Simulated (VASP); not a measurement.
# V (Im-3m) in VASP: further runs

Runs on V. Level: PBEsol. Tasks: relaxation of cell and atoms.

Everything below comes from runs of VASP 6.6.1. Logs are shortened: lines on timing, memory, paths and dates and some standing lists are left out, and cuts for length are marked.

## Step 1: The cell of the first run

Symmetry: Im-3m, No. 229, cubic system. Conventional cell: a = 3.029 Å, b = 3.029 Å, c = 3.029 Å, α = 90.00°, β = 90.00°, γ = 90.00°. Within 3.5 Å of V (site symmetry m-3m) lie 14 V at 2.62 to 3.03 Å.

## Step 2: Relaxation of cell and atoms, PBEsol, collinear spin, ferromagnetic start

Input file INCAR:

```
PREC     = Accurate       # precision mode
ENCUT    = 600            # plane-wave cutoff, eV
EDIFF    = 1E-6           # SCF threshold, eV
ISMEAR   = -1             # smearing method
SIGMA    = 0.05           # smearing width, eV
LREAL    = F              # projectors in reciprocal space
LASPH    = T              # aspherical terms in the spheres
NELM     = 150            # most SCF steps
ALGO     = Normal         # electronic algorithm
ISIF     = 3              # what is computed and relaxed
LWAVE    = F              # write WAVECAR
LCHARG   = F              # write CHGCAR
ISPIN    = 2              # spin polarisation
MAGMOM   = 2              # initial moments
LORBIT   = 11             # projections on sites
LMAXMIX  = 4              # l up to which the mixer works
GGA      = PS             # functional
IBRION   = 2              # ionic algorithm
NSW      = 60             # ionic steps
EDIFFG   = -0.01          # ionic threshold
```

Input file KPOINTS:

```
Automatic mesh
0
Gamma
  12 12 12
```

Input file POSCAR:

```
V
1.0
   -1.5143500000      1.5143500000      1.5143500000
    1.5143500000     -1.5143500000      1.5143500000
    1.5143500000      1.5143500000     -1.5143500000
V
1
Direct
    0.0000000000      0.0000000000      0.0000000000
```

Potentials or basis: VASP PAW PBE potentials, release 64 (V_sv).

Run with:

```
cat potpaw_PBE.64/V_sv/POTCAR > POTCAR
mpirun -np 1 vasp_std > vasp.out
```

OUTCAR:

```text
PREC = Accurate
   ENCUT = 600
   EDIFF = 1E-6
   ISMEAR = -1
   LREAL = F
   LASPH = T
   NELM = 150
   ISIF = 3
   ISPIN = 2
   LORBIT = 11
   GGA = PS
   IBRION = 2
   NSW = 60
   EDIFFG = -0.01

 ion  position               nearest neighbor table
   1  0.000  0.000  0.000-

  LATTYP: Found a body centered cubic cell.
 ALAT       =     3.0287000000

  Lattice vectors:

 A1 = (  -1.5143500000,   1.5143500000,   1.5143500000)
 A2 = (   1.5143500000,  -1.5143500000,   1.5143500000)
 A3 = (   1.5143500000,   1.5143500000,  -1.5143500000)

Analysis of symmetry for initial positions (statically):
=====================================================================
 Subroutine PRICEL returns:
 Original cell was already a primitive cell.

 Routine SETGRP: Setting up the symmetry group for a
 body centered cubic supercell.

 Subroutine GETGRP returns: Found 48 space group operations
 (whereof 48 operations were pure point group operations)
 out of a pool of 48 trial point group operations.

The static configuration has the point symmetry O_h .

Analysis of symmetry for dynamics (positions and initial velocities):
=====================================================================
 Subroutine PRICEL returns:
 Original cell was already a primitive cell.

 Routine SETGRP: Setting up the symmetry group for a
 body centered cubic supercell.

 Subroutine GETGRP returns: Found 48 space group operations
 (whereof 48 operations were pure point group operations)
 out of a pool of 48 trial point group operations.

The dynamic configuration has the point symmetry O_h .

Analysis of structural, dynamic, and magnetic symmetry:
=====================================================================
 Subroutine PRICEL returns:
 Original cell was already a primitive cell.

 Routine SETGRP: Setting up the symmetry group for a
 body centered cubic supercell.

 Subroutine GETGRP returns: Found 48 space group operations
 (whereof 48 operations were pure point group operations)
 out of a pool of 48 trial point group operations.

The overall configuration has the point symmetry O_h .

 Subroutine INISYM returns: Found 48 space group operations
 (whereof 48 operations are pure point group operations),
 and found     1 'primitive' translations

----------------------------------------------------------------------------------------

                                     Primitive cell

  volume of cell :      13.8912

  direct lattice vectors                    reciprocal lattice vectors
    -1.514350000  1.514350000  1.514350000     0.000000000  0.330174662  0.330174662
     1.514350000 -1.514350000  1.514350000     0.330174662  0.000000000  0.330174662
     1.514350000  1.514350000 -1.514350000     0.330174662  0.330174662  0.000000000

  length of vectors
     2.622931140  2.622931140  2.622931140     0.466937486  0.466937486  0.466937486

  position of ions in fractional coordinates (direct lattice)
     0.000000000  0.000000000  0.000000000

  ion indices of the primitive-cell ions
   primitive index   ion index
                 1           1

----------------------------------------------------------------------------------------

 KPOINTS: Automatic mesh

Automatic generation of k-mesh.
 Grid dimensions read from file:
 generate k-points for:   12   12   12

 Generating k-lattice:

  Cartesian coordinates                     Fractional coordinates (reciprocal lattice)
     0.000000000  0.027514555  0.027514555     0.083333333  0.000000000  0.000000000
     0.027514555  0.000000000  0.027514555     0.000000000  0.083333333  0.000000000
     0.027514555  0.027514555  0.000000000     0.000000000  0.000000000  0.083333333

  Length of vectors
     0.038911457  0.038911457  0.038911457

  Shift w.r.t. Gamma in fractional coordinates (k-lattice)
     0.000000000  0.000000000  0.000000000

 Subroutine IBZKPT returns following result:
 ===========================================

 Found     72 irreducible k-points:

 Following reciprocal coordinates:
            Coordinates               Weight
  0.000000  0.000000  0.000000      1.000000
  0.083333  0.000000  0.000000     12.000000
  0.166667  0.000000  0.000000     12.000000
  0.250000  0.000000  0.000000     12.000000
  0.333333  0.000000  0.000000     12.000000
  0.416667  0.000000  0.000000     12.000000
[... 16 lines left out ...]
  0.333333  0.083333  0.083333     24.000000
  0.416667  0.083333  0.083333     12.000000
 [... further k-points ...]
   k-points           NKPTS =     72   k-points in BZ     NKDIM =     72   number of bands    NBANDS=     11
   number of dos      NEDOS =    301   number of ions     NIONS =      1
   total plane-waves  NPLWV =  13824
   dimension x,y,z NGX =    24 NGY =   24 NGZ =   24
   dimension x,y,z NGXF=    48 NGYF=   48 NGZF=   48
   ions per type =               1
   NGX,Y,Z   is equivalent  to a cutoff of  15.21, 15.21, 15.21 a.u.
   NGXF,Y,Z  is equivalent  to a cutoff of  30.42, 30.42, 30.42 a.u.
 SYSTEM =  unknown system
   PREC   = accura    normal or accurate (medium, high low for compatibility)
   ISTART =      0    job   : 0-new  1-cont  2-samecut
   ICHARG =      2    charge: 1-file 2-atom 10-const
   ISPIN  =      2    spin polarized calculation?
   LNONCOLLINEAR =      F non collinear calculations
   LSORBIT =      F    spin-orbit coupling
   LASPH  =      T    aspherical Exc in radial PAW
   ENCUT  =  600.0 eV  44.10 Ry    6.64 a.u.   5.24  5.24  5.24*2*pi/ulx,y,z
   NELM   =    150;   NELMIN=  2; NELMDL= -5     # of ELM steps
   EDIFF  = 0.1E-05   stopping-criterion for ELM
   LREAL  =      F    real-space projection
   EDIFFG = -.1E-01   stopping-criterion for IOM
   NSW    =     60    number of steps for IOM
   IBRION =      2    ionic relax: 0-MD 1-quasi-New 2-CG
   NFREE  =      1    steps in history (QN), initial steepest desc. (CG)
   ISIF   =      3    stress and relaxation
   ISYM   =      2    0-nonsym 1-usesym 2-fastsym
   POTIM  = 0.5000    time-step for ionic-motion
   TEBEG  =    0.0;   TEEND  =   0.0 temperature during run
   PSTRESS=    0.0 pullay stress
   NELECT =      13.0000    total number of electrons
   NUPDOWN=      -1.0000    fix difference up-down
   EMIN   =  10.00;   EMAX   =-10.00  energy-range for DOS
   EFERMI =   0.00;   METHOD = LEGACY
   ISMEAR =    -1;   SIGMA  =   0.05  broadening in eV -4-tet -1-fermi 0-gaus
   EFERMI_NEDOS =   21; number of points for ismear=-14 and -15
   IALGO  =     38    algorithm
   IMIX   =      4    mixing-type and parameters
     AMIX     =   0.40;   BMIX     =  1.00
     AMIX_MAG =   1.60;   BMIX_MAG =  1.00
  volume/ion in A,a.u.               =      13.89        93.74
  Fermi-wavevector in a.u.,A,eV,Ry     =   1.601313  3.026044 34.888125  2.564205
  Thomas-Fermi vector in A             =   2.698311
   LORBIT       =     11    0 simple, 1 ext, 2 COOP (PROOUT), +10 PAW based schemes
   GGA     = PS    functional components
   LHFCALC =     F    Hartree Fock is set to
   AEXX    =    0.0000 exact exchange contribution
   IVDW    =     0    specifies the selected vdW correction
   LEPSILON=     F    determine dielectric tensor
   LRPA    =     F    only Hartree local field effects (RPA)
 conjugate gradient relaxation of ions
 spin polarized calculation
  energy-cutoff  :      600.00
  volume of cell :       13.89
 maximum number of plane-waves:       476
 NGX is ok and might be reduce to    24

--------------------------------------- Ionic step        1  -------------------------------------------

 number of electron      13.0000003 magnetization       0.0001369

 Free energy of the ion-electron system (eV)
  ---------------------------------------------------
  ext. energy  EPLUGINS =         0.00000000
  ---------------------------------------------------
  free energy    TOTEN  =        -9.60047671 eV

  energy without entropy =       -9.58252826  energy(sigma->0) =       -9.59150249

 E-fermi :   9.1778     XC(G=0): -12.8890

 val. band max:        9.1690370959   @ k =   0.2500   0.0000   0.0000
 cond. band min:       9.1801388659   @ k =  -0.4167   0.5000   0.1667
 fundamental gap:      0.0111017700
 Fermi energy:         9.1778341267

 spin component 1

 k-point     1 :       0.0000    0.0000    0.0000
  band No.  band energies     occupation
      1     -54.3254      1.00000
      2     -27.7746      1.00000
      3     -27.7746      1.00000
      4     -27.7746      1.00000
      5       2.6557      1.00000
      6       9.5920      0.00025
      7       9.5920      0.00025
      8       9.5920      0.00025
      9      11.5191      0.00000
     10      11.5191      0.00000
     11      29.4309      0.00000

 k-point     2 :       0.0833    0.0000    0.0000
  band No.  band energies     occupation
      1     -54.3136      1.00000
      2     -27.8322      1.00000
      3     -27.7923      1.00000
      4     -27.7749      1.00000
      5       2.9275      1.00000
      6       9.4790      0.00242
      7       9.5646      0.00044
      8       9.7838      0.00001
      9      11.3957      0.00000
     10      11.5269      0.00000
     11      28.9015      0.00000
[... 735 lines left out ...]
 VOLUME and BASIS-vectors are now :
 -----------------------------------------------------------------------------
  energy-cutoff  :      600.00
  volume of cell :       12.96
      direct lattice vectors                 reciprocal lattice vectors
    -1.479742426  1.479742426  1.479742426     0.000000000  0.337896644  0.337896644
     1.479742426 -1.479742426  1.479742426     0.337896644  0.000000000  0.337896644
     1.479742426  1.479742426 -1.479742426     0.337896644  0.337896644  0.000000000

 POSITION                                       TOTAL-FORCE (eV/Angst)
 -----------------------------------------------------------------------------------
      0.00000      0.00000      0.00000        -0.000000      0.000000      0.000000
 -----------------------------------------------------------------------------------
    total drift:                               -0.000000      0.000000      0.000000

  FREE ENERGIE OF THE ION-ELECTRON SYSTEM (eV)
  ---------------------------------------------------
  free  energy   TOTEN  =        -9.6375760981 eV

  energy  without entropy=       -9.6198673428  energy(sigma->0) =       -9.62872172

--------------------------------------- Ionic step        4  -------------------------------------------

 number of electron      12.9999997 magnetization       0.0000006

 number of electron      12.9999997 magnetization      -0.0000008

 Free energy of the ion-electron system (eV)
  ---------------------------------------------------
  ext. energy  EPLUGINS =         0.00000000
  ---------------------------------------------------
  free energy    TOTEN  =        -9.63758410 eV

  energy without entropy =       -9.61989495  energy(sigma->0) =       -9.62873952

 E-fermi :  10.0617     XC(G=0): -13.2776

 val. band max:       10.0473844573   @ k =   0.3333   0.1667  -0.0000
 cond. band min:      10.0887803175   @ k =  -0.3333   0.3333   0.1667
 fundamental gap:      0.0413958602
 Fermi energy:        10.0617028560

 spin component 1

 k-point     1 :       0.0000    0.0000    0.0000
  band No.  band energies     occupation
      1     -53.3526      1.00000
      2     -26.6847      1.00000
      3     -26.6847      1.00000
      4     -26.6847      1.00000
      5       3.3851      1.00000
      6      10.4934      0.00018
      7      10.4934      0.00018
      8      10.4934      0.00018
      9      12.6022      0.00000
     10      12.6022      0.00000
     11      30.8647      0.00000

 k-point     2 :       0.0833    0.0000    0.0000
  band No.  band energies     occupation
      1     -53.3371      1.00000
      2     -26.7572      1.00000
      3     -26.7066      1.00000
      4     -26.6853      1.00000
      5       3.6751      1.00000
      6      10.3675      0.00220
      7      10.4625      0.00033
      8      10.7047      0.00000
      9      12.4625      0.00000
     10      12.6107      0.00000
     11      30.4203      0.00000
[... 661 lines left out ...]
 VOLUME and BASIS-vectors are now :
 -----------------------------------------------------------------------------
  energy-cutoff  :      600.00
  volume of cell :       12.94
      direct lattice vectors                 reciprocal lattice vectors
    -1.479050274  1.479050274  1.479050274     0.000000000  0.338054770  0.338054770
     1.479050274 -1.479050274  1.479050274     0.338054770  0.000000000  0.338054770
     1.479050274  1.479050274 -1.479050274     0.338054770  0.338054770  0.000000000

 POSITION                                       TOTAL-FORCE (eV/Angst)
 -----------------------------------------------------------------------------------
      0.00000      0.00000      0.00000         0.000000     -0.000000     -0.000000
 -----------------------------------------------------------------------------------
    total drift:                                0.000000      0.000000      0.000000

  FREE ENERGIE OF THE ION-ELECTRON SYSTEM (eV)
  ---------------------------------------------------
  free  energy   TOTEN  =        -9.6375840972 eV

  energy  without entropy=       -9.6198949528  energy(sigma->0) =       -9.62873952

 reached required accuracy - stopping structural energy minimisation

 total charge

# of ion       s       p       d       tot
------------------------------------------
    1        2.355   6.235   3.142  11.732

 magnetization (x)

# of ion       s       p       d       tot
------------------------------------------
    1        0.000   0.000   0.000   0.000
```

Run time: 27 s. Hardware: 1 thread of Intel Xeon 6975P-C (Granite Rapids), shared host; peak memory 0.17 GiB.

Results:

```yaml
Free_energy: -9.6376 eV
Relaxed_volume: 12.94 Å³/atom
Relaxed_cell: a = 2.562 Å, b = 2.562 Å, c = 2.562 Å, α = 109.47°, β = 109.47°, γ = 109.47°
Space_group_after_relaxing_to_0.1_Å: Im-3m (No. 229)
Energy_gained_by_relaxing: 37.1 meV/atom
Ionic_steps: 4
Pressure_after_relaxing: 0.1 GPa
Net_moment: 0.00 μB per cell
Valence_electrons_inside_the_program's_atomic_spheres: V 11.73
```

Step by step:
```
step  energy change (eV)  largest force (eV/Å)  pressure (GPa)  volume (Å³)
   1              0.0000                0.0000          -11.93        13.89
   2              0.0187                0.0000           18.58        11.91
   3             -0.0371                0.0000           -0.22        12.96
   4             -0.0371                0.0000            0.06        12.94
```

Final structure:
```yaml
crystal:
  lattice:
    - [-1.47905, 1.47905, 1.47905]
    - [1.47905, -1.47905, 1.47905]
    - [1.47905, 1.47905, -1.47905]
  atoms:
    - { symbol: V, position: [0.00000, 0.00000, 0.00000] }
```

Caveat: the moments typed at the start vanished in this run; the PAW data sets were made with another functional, which shifts forces and pressure a little.

## Step 3: Relaxation of cell and atoms, PBEsol, collinear spin, ferromagnetic start, target pressure 2 GPa, at which the enthalpy is minimised

Input file INCAR:

```
PREC     = Accurate       # precision mode
ENCUT    = 600            # plane-wave cutoff, eV
EDIFF    = 1E-6           # SCF threshold, eV
ISMEAR   = -1             # smearing method
SIGMA    = 0.05           # smearing width, eV
LREAL    = False          # projectors in reciprocal space
LASPH    = True           # aspherical terms in the spheres
NELM     = 150            # most SCF steps
ALGO     = Fast           # electronic algorithm
ISIF     = 3              # what is computed and relaxed
LWAVE    = False          # write WAVECAR
LCHARG   = False          # write CHGCAR
ISPIN    = 2              # spin polarisation
MAGMOM   = 2              # initial moments
LORBIT   = 11             # projections on sites
LMAXMIX  = 4              # l up to which the mixer works
GGA      = PS             # functional
IBRION   = 2              # ionic algorithm
NSW      = 60             # ionic steps
EDIFFG   = -0.01          # ionic threshold
PSTRESS  = 20.0
```

KPOINTS is that of step 2.

POSCAR is that of step 2.

Potentials or basis: VASP PAW PBE potentials, release 64 (V_sv).

Run with:

```
cat potpaw_PBE.64/V_sv/POTCAR > POTCAR
mpirun -np 1 vasp_std > vasp.out
```

Wall time 33 s (1 thread of Intel Xeon 6975P-C (Granite Rapids), shared host); peak memory 0.17 GiB.

It converged, with:

| Quantity | Value |
| --- | --- |
| Free energy | -9.6368 eV |
| Relaxed volume | 12.81 Å³/atom |
| Relaxed cell | a = 2.553 Å, b = 2.553 Å, c = 2.553 Å, α = 109.47°, β = 109.47°, γ = 109.47° |
| Space group after relaxing (to 0.1 Å) | Im-3m (No. 229) |
| Energy change on relaxing (the run minimises the enthalpy) | -36.3 meV/atom |
| Ionic steps | 4 |
| Pressure after relaxing | 2.0 GPa |
| Net moment | 0.00 μB per cell |
| Valence electrons inside the program's atomic spheres | V 11.75 |

The path:
```csv
step,energy change (eV),largest force (eV/Å),pressure (GPa),volume (Å³)
1,0.0000,0.0000,-11.97,13.89
2,0.0628,0.0000,26.04,11.60
3,-0.0365,0.0000,1.66,12.83
4,-0.0363,0.0000,1.99,12.81
```

Final structure:
```
V
1.0
    -1.47414    1.47414    1.47414
     1.47414   -1.47414    1.47414
     1.47414    1.47414   -1.47414
V
1
Direct
  0.00000 0.00000 0.00000
```

Levels at points of the mesh, in eV from the Fermi level:
Spin up:
```csv
k point,band 3,band 4,band 5,band 6,band 7,band 8,band 9,band 10
"(0.00, 0.00, 0.00)",-36.72,-36.72,-6.70,0.43,0.43,0.43,2.57,2.57
"(0.50, 0.00, 0.00)",-37.05,-36.73,-3.35,-1.22,1.84,2.59,2.97,4.43
"(0.50, 0.50, 0.50)",-37.44,-37.44,-3.24,-3.24,4.01,4.01,4.01,10.66
```
Spin down:
| k point | band 2 | band 3 | band 4 | band 5 | band 6 | band 7 | band 8 | band 9 | band 10 | band 11 |
| --- | --- | --- | --- | --- | --- | --- | --- | --- | --- | --- |
| (0.00, 0.00, 0.00) | -36.72 | -36.72 | -36.72 | -6.70 | 0.43 | 0.43 | 0.43 | 2.57 | 2.57 | 20.88 |
| (0.50, 0.00, 0.00) | -37.78 | -37.05 | -36.73 | -3.35 | -1.22 | 1.84 | 2.59 | 2.97 | 4.43 | 10.83 |
| (0.50, 0.50, 0.50) | -37.44 | -37.44 | -37.44 | -3.24 | -3.24 | 4.01 | 4.01 | 4.01 | 10.66 | 10.66 |

Caveat: the cell is relaxed towards a set pressure, so the run minimises the enthalpy, not the energy; the moments typed at the start vanished in this run; the PAW data sets were made with another functional, which shifts forces and pressure a little.

[end of part 1 of 2]
